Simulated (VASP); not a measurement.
The system is LuIn2SiAu2.

```
CELL_PARAMETERS angstrom
4.37844 0.00000 0.00000
0.00000 4.37844 0.00000
0.00000 0.00000 7.30753
ATOMIC_POSITIONS crystal
Lu 0.50000 0.50000 0.00000
In 0.50000 0.00000 0.31821
In 0.00000 0.50000 0.68179
Si 0.00000 0.00000 0.00000
Au 0.50000 0.00000 0.82913
Au 0.00000 0.50000 0.17087
```

The cell was generated, and may not be a known phase.

```yaml
Program: VASP 6.6.1
Task: relaxation of cell and atoms
Functional: PBE
Potentials_or_basis: VASP PAW PBE potentials, release 64 (Lu, In_d, Si, Au)
Cutoff: 600 eV
k_mesh: 4 × 4 × 2
Occupations: gaussian, width 0.2 eV
Spin: no spin polarisation
```

At the start: pressure 11.5 GPa; volume 23.35 Å³/atom.

**Question.** How do energy, volume and symmetry change on relaxing?

**Answer.** Over 19 steps the energy falls by 458.2 meV/atom and the volume is 21.69 Å³/atom (-7.1 %); space group P-4m2 (No. 115, to 0.1 Å) before and after.

Step by step:
| step | energy change (eV) | largest force (eV/Å) | pressure (GPa) | volume (Å³) |
| --- | --- | --- | --- | --- |
| 1 | 0.0000 | 3.4456 | 11.49 | 140.09 |
| 2 | -0.7148 | 0.2731 | -5.89 | 176.82 |
| 3 | -1.0201 | 1.0249 | -1.87 | 161.48 |
| 4 | -1.0203 | 1.0576 | -1.71 | 161.04 |
| 5 | -1.2125 | 1.0829 | -1.70 | 157.06 |
| 6 | -1.8082 | 1.1156 | -1.31 | 145.51 |
| 7 | -2.4287 | 0.0877 | 5.23 | 124.13 |
| 8 | -2.4245 | 0.7311 | 1.50 | 131.00 |
| 9 | -2.4719 | 0.4732 | 2.88 | 127.79 |
| 10 | -2.6107 | 0.1167 | 0.49 | 130.43 |
| 11 | -2.6196 | 0.3393 | -0.22 | 131.42 |
| 12 | -2.7084 | 0.2125 | -0.91 | 131.85 |
| 13 | -2.7347 | 0.1806 | -1.18 | 132.12 |
| 14 | -2.7350 | 0.1845 | -1.15 | 132.09 |
| 15 | -2.7437 | 0.1364 | 0.76 | 128.74 |
| 16 | -2.7457 | 0.1518 | 0.20 | 129.72 |
| 17 | -2.7457 | 0.1526 | 0.13 | 129.78 |
| 18 | -2.7480 | 0.1015 | 0.05 | 129.90 |
| 19 | -2.7494 | 0.0511 | -0.08 | 130.12 |

Final structure:
```
Lu In Si Au
1.0
     4.09310    0.00000    0.00000
     0.00000    4.09310    0.00000
     0.00000    0.00000    7.76669
Lu In Si Au
1 2 1 2
Cartesian
  2.0465 2.0465 0.0000
  2.0465 0.0000 2.8024
  0.0000 2.0465 4.9643
  0.0000 0.0000 0.0000
  2.0465 0.0000 5.6632
  0.0000 2.0465 2.1035
```

Caveat: the k points lie up to 0.40 Å⁻¹ apart in the final cell, too coarse for converged energies and pressures of a metal; the relaxation stopped at a loose force limit of 0.08 eV/Å, so its end isn't a converged minimum.

The PBE cell relaxation behind this (6 atoms in its input) needed 78 min of wall time on one MPI rank of AMD EPYC 7571. The command was `mpirun -np 1 vasp_std > vasp.out`. The host was shared with other jobs.
